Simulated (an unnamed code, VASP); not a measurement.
## AlAs: VASP beside the unnamed code

The input INCAR:

```
SYSTEM = AlAs
ALGO = Normal
DIPOL = 0.5 0.5 0.366
EDIFF = 1E-6
ENCUT = 400
GGA = PE
GGA_COMPAT = .False.
IDIPOL = 3
ISIF = 2
ISMEAR = 0
IVDW = 12
LASPH = .True.
LCHARG = .False.
LDIPOL = .True.
LREAL = .False.
LWAVE = .False.
NBANDS = 16
NELM = 120
NELMDL = -8
PREC = Accurate
SIGMA = 0.05
```

File KPOINTS:

```
k-points
0
Gamma
  9 9 1
  0 0 0
```

File POSCAR:

```
AlAs
1.0
    4.0381638309      0.0000000000      0.0000000000
   -2.0190819154      3.4971524622      0.0000000000
    0.0000000000      0.0000000000     18.4172773539
Al As
2 2
Direct
    0.3333333333      0.6666666667      0.2692384212
    0.4444444444      1.2222222222      0.4879807792
    0.6666666667      0.3333333333      0.2443357894
    0.7777777778      0.8888888889      0.4630781474
```

Input for the unnamed code:

```yaml
crystal:
  lattice:
    - [4.0381638309, 0.0, 0.0]
    - [-2.0190819154, 3.4971524622, 0.0]
    - [0.0, 0.0, 18.4172773539]
  atoms:
    - { symbol: Al, position: [0.3333333333, 0.6666666667, 0.2692384212] }
    - { symbol: As, position: [0.6666666667, 0.3333333333, 0.2443357894] }
    - { symbol: Al, position: [0.4444444444, 1.2222222222, 0.4879807792] }
    - { symbol: As, position: [0.7777777778, 0.8888888889, 0.4630781474] }
basis:
  ecutwfc: 420
kpoints:
  mp_grid: { grid: [9, 9, 1] }
hamiltonian:
  xc: pbe
  pseudopotentials: { kind: paw, paw: { folder: soft_1 } }
  dispersion: d3bj
scf:
  occupations: { method: gaussian, width: 0.05 }
output:
  forces: true
  eigenvalues: true
efield:
  axis: 3
  dipole_correction: true
  ramp_width: 0.04
```

Alike in both runs: task single point; functional PBE; dispersion D3(BJ); k mesh 9 × 9 × 1; occupations gaussian, width 0.05 eV; no spin polarisation.

```csv
,VASP,unnamed code
version,VASP 6.6.1,unnamed code
potentials or method,"VASP PAW PBE potentials, release 64 (Al, As), cutoff 400 eV","scalar-relativistic, plane waves, PAW"
valence electrons in the cell,16,36
```

The unnamed code gave:

- gap on the k mesh at the Fermi level (eV): 1.14
- least direct gap on the mesh (eV): 1.23
- rms of the force components (eV/Å): 0.061

Problem. Which values does VASP return?

Solution. gap on the k mesh at the Fermi level (eV): 1.14; least direct gap on the mesh (eV): 1.22; rms of the force components (eV/Å): 0.063.

VASP's potentials hold 16 valence electrons a cell and the unnamed code's 36, so a difference there can come from the potentials and not from the codes.

How long it took:

|  | VASP | unnamed code |
| --- | --- | --- |
| wall time | not given | 18 s |
| run on | 1 core | 1 thread |
| processor | Intel Xeon 6975P-C (Granite Rapids) | Arm Neoverse V2 |
| launch command | `mpirun -np 1 vasp_std > vasp.out` | `dft run input.yaml --threads 1 --pin off --max-ram 3072MiB --backend cpu --events-out ev --progress --plain --runs-dir out` |

Each time is that of a single run on a host shared with other jobs, which can slow it. A time includes anything else that the run computed. The unnamed code was a development build.
